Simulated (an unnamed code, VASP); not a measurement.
## B3As: VASP beside the unnamed code

The input INCAR:

```
SYSTEM = B3As
PREC = Accurate
ENCUT = 600
EDIFF = 1E-6
ISMEAR = 0
SIGMA = 0.1
LREAL = .FALSE.
LASPH = .TRUE.
NELM = 80
ALGO = Normal
ISIF = 3
LWAVE = .FALSE.
LCHARG = .FALSE.
GGA = PE
IBRION = 2
NSW = 90
EDIFFG = -0.04
```

Contents of KPOINTS:

```
Automatic mesh
0
G
  4 4 6
  0 0 0
```

File POSCAR:

```
B3As
1.0
    3.7940937700      0.0000000000      0.0000000000
    0.0000000000      3.7940937700      0.0000000000
    0.0000000000      0.0000000000      3.5793339600
B As
3 1
Direct
    0.0000000000      0.5000000000      0.5000000000
    0.5000000000      0.0000000000      0.5000000000
    0.5000000000      0.5000000000      0.0000000000
    0.0000000000      0.0000000000      0.0000000000
```

Input for the unnamed code:

```yaml
crystal:
  lattice:
    - [3.79409377, 0.0, 0.0]
    - [0.0, 3.79409377, 0.0]
    - [0.0, 0.0, 3.57933396]
  atoms:
    - { symbol: B, position: [0.0, 0.5, 0.5] }
    - { symbol: B, position: [0.5, 0.0, 0.5] }
    - { symbol: B, position: [0.5, 0.5, 0.0] }
    - { symbol: As, position: [0.0, 0.0, 0.0] }
basis:
  ecutwfc: 420
kpoints:
  mp_grid: { grid: [4, 4, 6] }
hamiltonian:
  xc: pbe
scf:
  occupations: { method: gaussian, width: 0.1 }
  lower_state_search: "off"
output:
  forces: true
  stress: true
  eigenvalues: true
relax:
  adjacent_minimum: "off"
  f_tol: 0.04
  max_steps: 70
  cell: { stress_tol: 0.4 }
```

Change from the starting cell: species swapped into the Ti3Ag type (P4/mmm, No. 123).

Alike in both runs: task relaxation of cell and atoms; functional PBE; k mesh 4 × 4 × 6; occupations gaussian, width 0.1 eV; no spin polarisation.

|  | VASP | unnamed code |
| --- | --- | --- |
| version | VASP 6.6.1 | unnamed code |
| potentials or method | VASP PAW PBE potentials, release 64 (B, As), cutoff 600 eV | scalar-relativistic, plane waves, PAW |
| valence electrons in the cell | 14 | 24 |

The unnamed code gave:

| Quantity | Value |
| --- | --- |
| gap on the k mesh at the Fermi level, each at its own relaxed structure (eV) | none |
| relaxed volume (Å³/atom) | 9.59 |
| relaxed length of the cell vector where the two differ most in proportion (Å) | 3.418 |

Problem. Estimate VASP's values.

Solution. gap on the k mesh at the Fermi level, each at its own relaxed structure (eV): none; relaxed volume (Å³/atom): 9.58; relaxed length of the cell vector where the two differ most in proportion (Å): 3.416.

A gap of «none» marks a metal or a gap that the smearing closes. VASP's potentials hold 14 valence electrons a cell and the unnamed code's 24, so a difference there can come from the potentials and not from the codes.

The k mesh is coarse, so the values compare programs but aren't converged. Noted on VASP's run: the volume moved by over 15 %.

Time and hardware:

|  | VASP | unnamed code |
| --- | --- | --- |
| wall time | not given | 28 s |
| run on | 1 core | 1 thread |
| processor | Intel Xeon Platinum 8259CL (Skylake/Cascade Lake) | Intel Xeon at 2.5 GHz (Skylake/Cascade Lake) |
| launch command | `mpirun -np 1 vasp_std > vasp.out` | `dft run input.yaml --threads 1 --pin off --max-ram 2560MiB --backend cpu --events-out ev --progress --plain --runs-dir out` |

Each time is that of a single run on a host shared with other jobs, which can slow it. The unnamed code's time covers its whole relaxation, of 9 steps. The unnamed code was a development build.
